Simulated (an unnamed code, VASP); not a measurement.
Ti2C in VASP and in the unnamed code

File POSCAR:

```
Ti2C
1.0
    1.5406981810      0.8895225095      4.8137698526
   -1.5406981810      0.8895225095      4.8137698526
    0.0000000000     -1.7790450190      4.8137698526
Ti C
2 1
Direct
    0.2454978300      0.2454978300      0.2454978300
    0.7545021700      0.7545021700      0.7545021700
    0.5000000000      0.5000000000      0.5000000000
```

Contents of INCAR.step1:

```
SYSTEM = Ti2C
  ALGO = Normal
  EDIFF = 1E-4
  ENCUT = 520
  GGA = PE
  ISMEAR = 0
  LASPH = .TRUE.
  LCHARG = .FALSE.
  LREAL = .FALSE.
  LWAVE = .TRUE.
  NBANDS = 21
  NELM = 100
  PREC = Accurate
  SIGMA = 0.1
```

Contents of INCAR.step2:

```
SYSTEM = Ti2C
  ALGO = Normal
  EDIFF = 1E-7
  ENCUT = 520
  ISIF = 2
  ISMEAR = 0
  ISTART = 1
  LASPH = .TRUE.
  LCHARG = .FALSE.
  LMIXTAU = .TRUE.
  LREAL = .FALSE.
  LWAVE = .FALSE.
  METAGGA = R2SCAN
  NBANDS = 21
  NELM = 100
  PREC = Accurate
  SIGMA = 0.1
```

File KPOINTS:

```
k-points
0
G
  12 12 12
  0 0 0
```

Input for the unnamed code:

```yaml
crystal:
  lattice:
    - [1.540698181, 0.8895225095, 4.8137698526]
    - [-1.540698181, 0.8895225095, 4.8137698526]
    - [0.0, -1.779045019, 4.8137698526]
  atoms:
    - { symbol: Ti, position: [0.24549783, 0.24549783, 0.24549783] }
    - { symbol: Ti, position: [0.75450217, 0.75450217, 0.75450217] }
    - { symbol: C, position: [0.5, 0.5, 0.5] }
basis:
  ecutwfc: 500
kpoints:
  mp_grid: { grid: [12, 12, 12] }
hamiltonian:
  xc: r2scan
scf:
  occupations: { method: gaussian, width: 0.1 }
output:
  forces: true
  stress: true
  eigenvalues: true
```

Alike in both runs: task single point; functional r2SCAN; k mesh 12 × 12 × 12; occupations gaussian, width 0.1 eV; no spin polarisation.

|  | VASP | unnamed code |
| --- | --- | --- |
| version | VASP 6.6.1 | unnamed code |
| potentials or method | VASP PAW PBE potentials, release 64 (Ti_sv, C) | scalar-relativistic, plane waves, PAW |
| plane-wave cutoff (eV) | 520 | 500 |
| valence electrons in the cell | 28 | 28 |

|  | VASP | unnamed code | unnamed code less VASP |
| --- | --- | --- | --- |
| gap on the k mesh at the Fermi level (eV) | none | none | - |
| pressure (GPa) | 0.2 | -0.5 | -0.72 |
| traceless stress, the component that is largest in VASP (GPa) | 0.13 | 0.17 | +0.035 |
| rms of the force components (eV/Å) | 0.001 | 0.041 | +0.0399 |

VASP's potentials were made for PBE, not for r2SCAN. Atom by atom the forces differ by 0.040 eV/Å (rms over components). A gap of «none» marks a metal or a gap that the smearing closes.

Run times:

|  | VASP | unnamed code |
| --- | --- | --- |
| wall time | not given | 14 s |
| run on | 1 core | 1 thread |
| processor | Intel Xeon 8259CL | Arm Neoverse V1 |
| launch command | `mpirun -np 1 vasp_std > vasp.out` | `dft run input.yaml --threads 1 --pin off --max-ram 2560MiB --backend cpu --events-out ev --progress --plain --runs-dir out` |

Each time is that of a single run on a host shared with other jobs, which can slow it. A run may also have computed things that aren't shown. The unnamed code was a development build.
